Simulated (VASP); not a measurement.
Set up this calculation in VASP 6.6.1, as the native input.

```
Task                   : single point
Functional             : PBE
Potentials or basis    : VASP PAW PBE potentials, release 64 (Cs_sv, H)
Cutoff                 : 520 eV
k mesh                 : 12 × 12 × 8
Occupations            : gaussian, width 0.1 eV
Spin                   : no spin polarisation
Dipole correction      : no
Further INCAR settings : ALGO = Normal; EDIFF = 1e-06; NBANDS = 14
```

The structure of CsH4 lies in POSCAR:

```
CsH4
1.0
    3.5874975741      0.0000000000      0.0000000000
   -1.7937487871      3.1068640352      0.0000000000
    0.0000000000      0.0000000000      5.0044853470
Cs H
1 4
Direct
    0.0000000000      0.0000000000      0.5000000000
    0.5000000000      0.0000000000      0.0000000000
    0.0000000000      0.5000000000      0.0000000000
    0.5000000000      0.5000000000      0.0000000000
    0.0000000000      0.0000000000      0.0000000000
```

The input as run:

INCAR

```
SYSTEM = CsH4
  ALGO = Normal
  EDIFF = 1E-6
  ENCUT = 520
  GGA = PE
  ISIF = 2
  ISMEAR = 0
  LASPH = .TRUE.
  LCHARG = .FALSE.
  LREAL = .FALSE.
  LWAVE = .FALSE.
  NBANDS = 14
  NELM = 100
  PREC = Accurate
  SIGMA = 0.1
```

KPOINTS

```
k-points
0
G
  12 12 8
  0 0 0
```

Potentials or basis: VASP PAW PBE potentials, release 64 (Cs_sv, H).

Command:

```sh
$ cat potpaw_PBE.64/Cs_sv/POTCAR potpaw_PBE.64/H/POTCAR > POTCAR
$ mpirun -np 1 vasp_std > vasp.out
```

Results of the run:

```json
{
  "Pressure": "0.2 GPa",
  "Band gap on the k mesh": "zero (an odd number of electrons rules out a gap without spin polarisation)"
}
```

Caveat: spin-orbit coupling is left out, which moves the levels of the heavy elements; an odd number of electrons without spin polarisation forces a metal; a magnetic or distorted state may lie lower.

Wall time 24 s on 1 thread of Intel(R) Xeon(R) 6975P-C (Granite Rapids), with other jobs on the host, peak memory 0.22 GiB.
